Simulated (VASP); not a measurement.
A run of VASP 6.6.1:

The input INCAR:

```
ALGO = Normal ; EDIFF = 1E-7
EDIFFG = -0.03 ; ENCUT = 600
GGA = PS ; GGA_COMPAT = F
IBRION = 2 ; ISIF = 3
ISMEAR = -1 ; LASPH = T
LCHARG = F ; LREAL = F
LWAVE = F ; NELM = 120
NELMIN = 4 ; NSW = 80
PREC = Accurate ; SIGMA = 0.05
```

File KPOINTS:

```
k-points
0
Gamma
  6 6 6
```

The input POSCAR:

```
TiOs3
1.0
    3.8900000000      0.0000000000      0.0000000000
    0.0000000000      3.8900000000      0.0000000000
    0.0000000000      0.0000000000      3.8900000000
Ti Os
1 3
Direct
    0.0000000000      0.0000000000      0.0000000000
    0.0000000000      0.5000000000      0.5000000000
    0.5000000000      0.0000000000      0.5000000000
    0.5000000000      0.5000000000      0.0000000000
```

Potentials or basis: VASP PAW PBE potentials, release 64 (Ti_sv, Os).

Command:

```sh
$ cat potpaw_PBE.64/Ti_sv/POTCAR potpaw_PBE.64/Os/POTCAR > POTCAR
$ mpirun -np 1 vasp_std > vasp.out
```

Hardware: 1 thread of Intel Xeon 8481C (shared host).

Question: How long does it take, and how much memory?

Answer: Wall time 80 s on 1 thread of Intel Xeon 8481C, on a shared host, peak memory 0.21 GiB. Counts: scf iterations 49, k points 20, ion steps 4.
